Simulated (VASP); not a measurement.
B2N: single point with PBE

B2N:

```xyz
6
Lattice="1.2235 -7.2657 0.0000 1.2235 7.2657 0.0000 0.0000 0.0000 4.0679" Properties=species:S:1:pos:R:3 pbc="T T T"
B     1.2235   -3.0517    0.0000
B     1.2235    6.4121    0.0000
B     1.2235    3.0517    0.0000
B     1.2235   -6.4121    0.0000
N     1.2235   -1.6258    0.0000
N     1.2235    1.6258    0.0000
```

* Program: VASP 6.6.1
* Task: single point
* Functional: PBE
* Potentials or basis: VASP PAW PBE potentials, release 64 (B, N)
* Cutoff: 600 eV
* k mesh: 6 × 6 × 5
* Occupations: gaussian, width 0.2 eV
* Spin: no spin polarisation

| Property | Result |
| --- | --- |
| Pressure | 0.3 GPa |
| Largest force | 0.014 eV/Å |
| Band gap on the k mesh | 0.05 eV (least direct gap 0.87 eV) |

Forces in eV/Å, atoms in the order of the input:
```
B    0.000  0.014  0.000
B    0.000  0.014  0.000
B    0.000 -0.014  0.000
B    0.000 -0.014  0.000
N    0.000 -0.013  0.000
N    0.000  0.013  0.000
```

Stress tensor (GPa, compression positive):
```
0.31 0.00 0.00
0.00 0.07 0.00
0.00 0.00 0.43
```

Levels at points of the mesh, in eV from the valence-band top:
```tsv
k point	band 8	band 9	band 10	band 11	band 12	band 13	band 14	band 15
(0.00, 0.00, 0.00)	-4.34	-4.09	-2.50	-1.23	3.49	3.65	4.51	4.77
(0.50, 0.00, 0.00)	-5.33	-3.51	-2.75	-2.62	1.56	4.04	4.30	4.96
(0.50, 0.50, 0.00)	-4.42	-3.99	-3.33	-0.54	2.65	3.52	3.92	4.09
```

Run time: 77 s on 1 thread of Intel Xeon 8481C (shared host), peak memory 0.34 GiB.

Caveat: the k points lie up to 0.43 Å⁻¹ apart; this functional lacks dispersion, which binds layers or chains, so the pressure and a relaxed spacing across them are unreliable. A k mesh can miss the band edges.
